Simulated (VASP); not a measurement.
# Ni in VASP: single point with PBE

Aim: the single point of Ni with PBE.

Everything below comes from runs of VASP 6.6.1. Logs are shortened: lines on timing, memory, paths and dates and some standing lists are left out, and cuts for length are marked.

### 1 The cell of the first run

The cell holds a slab with vacuum, 7 atoms: a = 2.488 Å, b = 3.519 Å, c = 23.464 Å, α = 90.00°, β = 90.00°, γ = 90.00°.

### 2 Single point, PBE, collinear spin, ferromagnetic start

File INCAR:

```
PREC     = Accurate       # precision mode
ENCUT    = 520            # plane-wave cutoff, eV
EDIFF    = 1E-6           # SCF threshold, eV
ISMEAR   = -1             # smearing method
SIGMA    = 0.05           # smearing width, eV
LREAL    = F              # projectors in reciprocal space
LASPH    = T              # aspherical terms in the spheres
NELM     = 150            # most SCF steps
ALGO     = Normal         # electronic algorithm
ISIF     = 2              # what is computed and relaxed
LWAVE    = F              # write WAVECAR
LCHARG   = F              # write CHGCAR
ISPIN    = 2              # spin polarisation
MAGMOM   = 1 1 1 1 1 1 1  # initial moments
LORBIT   = 11             # projections on sites
LMAXMIX  = 4              # l up to which the mixer works
LDIPOL   = T            
IDIPOL   = 3            
DIPOL    = 0.5 0.5 0.500
GGA      = PE             # functional
NBANDS   = 48             # bands
KPAR     = 4
```

File KPOINTS:

```
Automatic mesh
0
Gamma
  15 10 1
```

File POSCAR:

```
Ni
1.0
    2.4880369114      0.0000000000      0.0000000000
    0.0000000000      3.5186155437      0.0000000000
    0.0000000000      0.0000000000     23.4641000000
Ni
7
Direct
    0.0000000000      0.0000000000      0.3409461532
    0.5000000000      0.5000000000      0.3939641021
    0.0000000000      0.0000000000      0.4469820511
    0.5000000000      0.5000000000      0.5000000000
    0.0000000000      0.0000000000      0.5530179489
    0.5000000000      0.5000000000      0.6060358979
    0.0000000000      0.0000000000      0.6590538468
```

Potentials or basis: VASP PAW PBE potentials, release 64 (Ni).

The run is started by

```sh
> cat potpaw_PBE.64/Ni/POTCAR > POTCAR
> mpirun -np 4 vasp_std > vasp.out
```

OUTCAR:

```text
PREC = Accurate
   ENCUT = 520
   EDIFF = 1E-6
   ISMEAR = -1
   LREAL = F
   LASPH = T
   NELM = 150
   ISIF = 2
   ISPIN = 2
   LORBIT = 11
   GGA = PE

 ion  position               nearest neighbor table
   1  0.000  0.000  0.341-   2 2.49   2 2.49   2 2.49   2 2.49   3 2.49
   2  0.500  0.500  0.394-   1 2.49   1 2.49   1 2.49   1 2.49   4 2.49   3 2.49   3 2.49   3 2.49
                             3 2.49
   3  0.000  0.000  0.447-   5 2.49   4 2.49   4 2.49   4 2.49   4 2.49   1 2.49   2 2.49   2 2.49
                             2 2.49   2 2.49
   4  0.500  0.500  0.500-   3 2.49   5 2.49   3 2.49   5 2.49   3 2.49   5 2.49   3 2.49   5 2.49
                             2 2.49   6 2.49
   5  0.000  0.000  0.553-   3 2.49   4 2.49   4 2.49   4 2.49   4 2.49   7 2.49   6 2.49   6 2.49
                             6 2.49   6 2.49
   6  0.500  0.500  0.606-   7 2.49   7 2.49   7 2.49   7 2.49   4 2.49   5 2.49   5 2.49   5 2.49
                             5 2.49
   7  0.000  0.000  0.659-   6 2.49   6 2.49   6 2.49   6 2.49   5 2.49

  LATTYP: Found a simple orthorhombic cell.
 ALAT       =     2.4880369114
 B/A-ratio  =     1.4142135623
 C/A-ratio  =     9.4307684474

  Lattice vectors:

 A1 = (   2.4880369114,   0.0000000000,   0.0000000000)
 A2 = (   0.0000000000,   3.5186155437,   0.0000000000)
 A3 = (   0.0000000000,   0.0000000000,  23.4641000000)

Analysis of symmetry for initial positions (statically):
=====================================================================
 Subroutine PRICEL returns:
 Original cell was already a primitive cell.

 Routine SETGRP: Setting up the symmetry group for a
 simple orthorhombic supercell.

 Subroutine GETGRP returns: Found  8 space group operations
 (whereof  8 operations were pure point group operations)
 out of a pool of  8 trial point group operations.

The static configuration has the point symmetry D_2h.

Analysis of symmetry for dynamics (positions and initial velocities):
=====================================================================
 Subroutine PRICEL returns:
 Original cell was already a primitive cell.

 Routine SETGRP: Setting up the symmetry group for a
 simple orthorhombic supercell.

 Subroutine GETGRP returns: Found  8 space group operations
 (whereof  8 operations were pure point group operations)
 out of a pool of  8 trial point group operations.

The dynamic configuration has the point symmetry D_2h.

Analysis of structural, dynamic, and magnetic symmetry:
=====================================================================
 Subroutine PRICEL returns:
 Original cell was already a primitive cell.

 Routine SETGRP: Setting up the symmetry group for a
 simple orthorhombic supercell.

 Subroutine GETGRP returns: Found  8 space group operations
 (whereof  8 operations were pure point group operations)
 out of a pool of  8 trial point group operations.

The overall configuration has the point symmetry D_2h.

 Subroutine INISYM returns: Found  8 space group operations
 (whereof  8 operations are pure point group operations),
 and found     1 'primitive' translations

----------------------------------------------------------------------------------------

                                     Primitive cell

  volume of cell :     205.4152

  direct lattice vectors                    reciprocal lattice vectors
     2.488036911  0.000000000  0.000000000     0.401923298  0.000000000  0.000000000
     0.000000000  3.518615544  0.000000000     0.000000000  0.284202689  0.000000000
     0.000000000  0.000000000 23.464100000     0.000000000  0.000000000  0.042618298

  length of vectors
     2.488036911  3.518615544 23.464100000     0.401923298  0.284202689  0.042618298

  position of ions in fractional coordinates (direct lattice)
     0.000000000  0.000000000  0.340946153
     0.500000000  0.500000000  0.393964102
     0.000000000  0.000000000  0.446982051
     0.500000000  0.500000000  0.500000000
     0.000000000  0.000000000  0.553017949
     0.500000000  0.500000000  0.606035898
     0.000000000  0.000000000  0.659053847

  ion indices of the primitive-cell ions
   primitive index   ion index
                 1           1
                 2           2
                 3           3
                 4           4
                 5           5
                 6           6
                 7           7

----------------------------------------------------------------------------------------

 KPOINTS: Automatic mesh

Automatic generation of k-mesh.
 Grid dimensions read from file:
 generate k-points for:   15   10    1

 Generating k-lattice:

  Cartesian coordinates                     Fractional coordinates (reciprocal lattice)
     0.026794887  0.000000000  0.000000000     0.066666667  0.000000000  0.000000000
     0.000000000  0.028420269  0.000000000     0.000000000  0.100000000  0.000000000
     0.000000000  0.000000000  0.042618298     0.000000000  0.000000000  1.000000000

  Length of vectors
     0.026794887  0.028420269  0.042618298

  Shift w.r.t. Gamma in fractional coordinates (k-lattice)
     0.000000000  0.000000000  0.000000000

 Subroutine IBZKPT returns following result:
 ===========================================

 Found     48 irreducible k-points:

 Following reciprocal coordinates:
            Coordinates               Weight
  0.000000  0.000000  0.000000      1.000000
  0.066667  0.000000  0.000000      2.000000
  0.133333  0.000000  0.000000      2.000000
  0.200000  0.000000  0.000000      2.000000
  0.266667  0.000000  0.000000      2.000000
  0.333333  0.000000  0.000000      2.000000
[... 16 lines left out ...]
  0.400000  0.200000  0.000000      4.000000
  0.466667  0.200000  0.000000      4.000000
 [... further k-points ...]
   k-points           NKPTS =     48   k-points in BZ     NKDIM =     48   number of bands    NBANDS=     48
   number of dos      NEDOS =    301   number of ions     NIONS =      7
   total plane-waves  NPLWV = 100800
   dimension x,y,z NGX =    20 NGY =   28 NGZ =  180
   dimension x,y,z NGXF=    40 NGYF=   56 NGZF=  360
   ions per type =               7
   NGX,Y,Z   is equivalent  to a cutoff of  13.36, 13.23, 12.75 a.u.
   NGXF,Y,Z  is equivalent  to a cutoff of  26.73, 26.46, 25.51 a.u.
 SYSTEM =  unknown system
   PREC   = accura    normal or accurate (medium, high low for compatibility)
   ISTART =      0    job   : 0-new  1-cont  2-samecut
   ICHARG =      2    charge: 1-file 2-atom 10-const
   ISPIN  =      2    spin polarized calculation?
   LNONCOLLINEAR =      F non collinear calculations
   LSORBIT =      F    spin-orbit coupling
   LASPH  =      T    aspherical Exc in radial PAW
   ENCUT  =  520.0 eV  38.22 Ry    6.18 a.u.   4.63  6.54 43.63*2*pi/ulx,y,z
   NELM   =    150;   NELMIN=  2; NELMDL= -5     # of ELM steps
   EDIFF  = 0.1E-05   stopping-criterion for ELM
   LREAL  =      F    real-space projection
   EDIFFG = 0.1E-04   stopping-criterion for IOM
   NSW    =      0    number of steps for IOM
   IBRION =     -1    ionic relax: 0-MD 1-quasi-New 2-CG
   NFREE  =      0    steps in history (QN), initial steepest desc. (CG)
   ISIF   =      2    stress and relaxation
   ISYM   =      2    0-nonsym 1-usesym 2-fastsym
   POTIM  = 0.5000    time-step for ionic-motion
   TEBEG  =    0.0;   TEEND  =   0.0 temperature during run
   PSTRESS=    0.0 pullay stress
   NELECT =      70.0000    total number of electrons
   NUPDOWN=      -1.0000    fix difference up-down
   EMIN   =  10.00;   EMAX   =-10.00  energy-range for DOS
   EFERMI =   0.00;   METHOD = LEGACY
   ISMEAR =    -1;   SIGMA  =   0.05  broadening in eV -4-tet -1-fermi 0-gaus
   EFERMI_NEDOS =   21; number of points for ismear=-14 and -15
   IALGO  =     38    algorithm
   IMIX   =      4    mixing-type and parameters
     AMIX     =   0.40;   BMIX     =  1.00
     AMIX_MAG =   1.60;   BMIX_MAG =  1.00
  volume/ion in A,a.u.               =      29.35       198.03
  Fermi-wavevector in a.u.,A,eV,Ry     =   1.143484  2.160871 17.790367  1.307555
  Thomas-Fermi vector in A             =   2.280179
   LORBIT       =     11    0 simple, 1 ext, 2 COOP (PROOUT), +10 PAW based schemes
   GGA     = PE    functional components
   LHFCALC =     F    Hartree Fock is set to
   AEXX    =    0.0000 exact exchange contribution
   IVDW    =     0    specifies the selected vdW correction
   LEPSILON=     F    determine dielectric tensor
   LRPA    =     F    only Hartree local field effects (RPA)
 spin polarized calculation
  energy-cutoff  :      520.00
  volume of cell :      205.42
 maximum number of plane-waves:      5571
 NGX is ok and might be reduce to    20

 number of electron      69.9999944 magnetization       4.7908873

 dipolmoment           0.000000      0.000000     -0.000000 electrons x Angstroem

 Free energy of the ion-electron system (eV)
  ---------------------------------------------------
  ext. energy  EPLUGINS =         0.00000000
  ---------------------------------------------------
  free energy    TOTEN  =       -35.77596529 eV

  energy without entropy =      -35.66258555  energy(sigma->0) =      -35.71927542

 E-fermi :   0.6822     XC(G=0):  -5.8262

 val. band max:        0.6810517877   @ k =   0.0667   0.5000   0.0000
 cond. band min:       0.6858402269   @ k =   0.2000   0.4000   0.0000
 fundamental gap:      0.0047884392
 Fermi energy:         0.6822214342

 spin component 1

 k-point     1 :       0.0000    0.0000    0.0000
  band No.  band energies     occupation
      1      -7.8697      1.00000
      2      -6.6112      1.00000
      3      -4.9037      1.00000
      4      -3.7333      1.00000
      5      -3.4579      1.00000
      6      -3.3648      1.00000
[... 39 lines left out ...]
     46       5.9411      0.00000
     47       7.6610      0.00000
[... 1148 lines left out ...]
     46       9.2920      0.00000
     47       9.9800      0.00000

 [... further k-points ...]

 spin component 2

 k-point     1 :       0.0000    0.0000    0.0000
  band No.  band energies     occupation
      1      -7.9026      1.00000
      2      -6.6342      1.00000
      3      -4.8807      1.00000
      4      -3.3512      1.00000
      5      -3.2160      1.00000
      6      -2.7244      1.00000
[... 39 lines left out ...]
     46       6.0820      0.00000
     47       7.7614      0.00000
[... 1148 lines left out ...]
     46       9.5065      0.00000
     47      10.1761      0.00000

 [... further k-points ...]

 [bands above 47 left out]

------------------------ aborting loop because EDIFF is reached ----------------------------------------

 vacuum level on the upper side and lower side of the slab       (xc-potential included)        -0.002        -0.002

  FORCE on cell =-STRESS in cart. coord.  units (eV):
  Direction    XX          YY          ZZ          XY          YZ          ZX
  --------------------------------------------------------------------------------------
  -------------------------------------------------------------------------------------
  Total       -2.7390066     -3.1937444     -1.8610551      0.0000000      0.0000000      0.0000000
  in kB      -21.3634371    -24.9102570    -14.5156761      0.0000000      0.0000000      0.0000000
  external PRESSURE =     -20.2631234 kB  Pullay stress =       0.0000000 kB

 VOLUME and BASIS-vectors are now :
 -----------------------------------------------------------------------------
  energy-cutoff  :      520.00
  volume of cell :      205.42
      direct lattice vectors                 reciprocal lattice vectors
     2.488036911  0.000000000  0.000000000     0.401923298  0.000000000  0.000000000
     0.000000000  3.518615544  0.000000000     0.000000000  0.284202689  0.000000000
     0.000000000  0.000000000 23.464100000     0.000000000  0.000000000  0.042618298

 POSITION                                       TOTAL-FORCE (eV/Angst)
 -----------------------------------------------------------------------------------
      0.00000      0.00000      7.99999         0.000000      0.000000      0.607117
      1.24402      1.75931      9.24401         0.000000     -0.000000     -0.482213
      0.00000      0.00000     10.48803         0.000000      0.000000     -0.119924
      1.24402      1.75931     11.73205         0.000000      0.000000      0.000000
      0.00000      0.00000     12.97607         0.000000      0.000000      0.119924
      1.24402      1.75931     14.22009         0.000000     -0.000000      0.482213
      0.00000      0.00000     15.46411         0.000000      0.000000     -0.607117
 -----------------------------------------------------------------------------------
    total drift:                               -0.000000      0.000000     -0.000000

  FREE ENERGIE OF THE ION-ELECTRON SYSTEM (eV)
  ---------------------------------------------------
  free  energy   TOTEN  =       -35.7759652919 eV

  energy  without entropy=      -35.6625855463  energy(sigma->0) =      -35.71927542

 vacuum level on the upper side and lower side of the slab         5.208         5.208

 total charge

# of ion       s       p       d       tot
------------------------------------------
    1        0.462   0.291   8.323   9.076
    2        0.491   0.466   8.298   9.256
    3        0.496   0.494   8.312   9.302
    4        0.496   0.493   8.321   9.311
    5        0.496   0.494   8.312   9.302
    6        0.491   0.466   8.298   9.256
    7        0.462   0.291   8.323   9.076
--------------------------------------------------
tot          3.395   2.996  58.188  64.579

 magnetization (x)

# of ion       s       p       d       tot
------------------------------------------
    1        0.000  -0.015   0.782   0.767
    2       -0.007  -0.026   0.712   0.679
    3       -0.007  -0.025   0.704   0.672
    4       -0.007  -0.024   0.659   0.628
    5       -0.007  -0.025   0.704   0.672
    6       -0.007  -0.026   0.712   0.679
    7        0.000  -0.015   0.782   0.767
--------------------------------------------------
tot         -0.033  -0.158   5.054   4.863
```

Wall time 9.7 min (4 MPI ranks of Intel Xeon Platinum 8259CL at 2.50GHz (Skylake/Cascade Lake), shared host); peak memory 0.82 GiB.

Results:

```yaml
Free_energy: -35.7760 eV
Largest_force: 0.607 eV/Å
Net_moment: 4.79 μB per cell
Site_moments: Ni +0.77, +0.68, +0.67, +0.63 (each value once) μB
Valence_electrons_inside_the_program's_atomic_spheres: Ni 9.08, 9.26, 9.30, 9.31 (each value once)
```

Forces on the atoms (eV/Å):
```
Ni   0.000  0.000  0.607
Ni   0.000  0.000 -0.482
Ni   0.000  0.000 -0.120
Ni   0.000  0.000  0.000
Ni   0.000  0.000  0.120
Ni   0.000  0.000  0.482
Ni   0.000  0.000 -0.607
```
